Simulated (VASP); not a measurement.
Input of a VASP 6.6.1 run:

Contents of INCAR:

```
ALGO     = Normal         # electronic algorithm
EDIFF    = 1E-7           # SCF threshold, eV
EDIFFG   = -0.002         # ionic threshold
ENCUT    = 600            # plane-wave cutoff, eV
GGA      = PE             # functional
IBRION   = 2              # ionic algorithm
ISIF     = 3              # what is computed and relaxed
ISMEAR   = 0              # smearing method
LASPH    = True           # aspherical terms in the spheres
LCHARG   = False          # write CHGCAR
LREAL    = False          # projectors in reciprocal space
LWAVE    = False          # write WAVECAR
NELM     = 100            # most SCF steps
NSW      = 100            # ionic steps
PREC     = Accurate       # precision mode
SIGMA    = 0.02           # smearing width, eV
```

KPOINTS

```
k-points
0
Gamma
  4 6 6
```

POSCAR

```
HfO2
1.0
    5.2871853477      0.0000000000      0.0000000000
    0.0000000000      5.0689700655      0.0000000000
    0.0000000000      0.0000000000      5.0957508485
Hf O
4 8
Direct
    0.0329591461      0.2669630450      0.2413460828
    0.4670408539      0.2669630450      0.7413460828
    0.5329591461      0.7330369550      0.2413460828
    0.9670408539      0.7330369550      0.7413460828
    0.3669317529      0.0699308854      0.3802922506
    0.1330682471      0.0699308854      0.8802922506
    0.7326657120      0.4607918144      0.4913616666
    0.7673342880      0.4607918144      0.9913616666
    0.2673342880      0.5392081856      0.9913616666
    0.2326657120      0.5392081856      0.4913616666
    0.8669317529      0.9300691146      0.3802922506
    0.6330682471      0.9300691146      0.8802922506
```

Potentials or basis: VASP PAW PBE potentials, release 64 (Hf_pv, O).

Run with:

```sh
$ cat potpaw_PBE.64/Hf_pv/POTCAR potpaw_PBE.64/O/POTCAR > POTCAR
$ mpirun -np 1 vasp_std > vasp.out
```

Predict the relaxed cell.

a = 5.265 Å, b = 5.046 Å, c = 5.077 Å, α = 90.00°, β = 90.00°, γ = 90.00°.

Estimate the space group after relaxing (to 0.1 Å).

Pca2_1 (No. 29).

Estimate the band gap on the k mesh.

4.36 eV (least direct gap 4.61 eV).

Estimate the relaxed volume.

11.24 Å³/atom.

Step by step:
```tsv
step	energy change (eV)	largest force (eV/Å)	pressure (GPa)	volume (Å³)
1	0.0000	0.0849	-3.35	136.57
2	0.0269	0.1454	5.48	131.92
3	-0.0205	0.0434	0.00	134.70
4	-0.0206	0.0440	0.07	134.66
5	-0.0208	0.0374	0.08	134.66
6	-0.0208	0.0292	0.08	134.66
7	-0.0210	0.0210	-0.05	134.75
8	-0.0211	0.0294	-0.20	134.86
9	-0.0212	0.0285	-0.13	134.83
10	-0.0214	0.0287	0.00	134.79
11	-0.0214	0.0366	0.07	134.77
12	-0.0215	0.0215	0.06	134.78
13	-0.0217	0.0265	0.06	134.80
14	-0.0218	0.0183	-0.02	134.86
15	-0.0218	0.0210	-0.13	134.94
16	-0.0219	0.0177	-0.07	134.91
17	-0.0219	0.0210	0.00	134.88
18	-0.0220	0.0067	0.00	134.88
19	-0.0220	0.0070	0.00	134.88
20	-0.0220	0.0032	0.00	134.88
21	-0.0220	0.0035	0.00	134.89
22	-0.0220	0.0028	0.00	134.88
23	-0.0220	0.0016	0.01	134.88
```

Caveat: spin-orbit coupling is left out, which moves the levels of the heavy elements. A k mesh can miss the band edges.

The PBE cell relaxation behind this (12 atoms in its input) took 2.7 h of wall time on one MPI rank of virtual AMD Turin. The host was shared, so the time is rough.
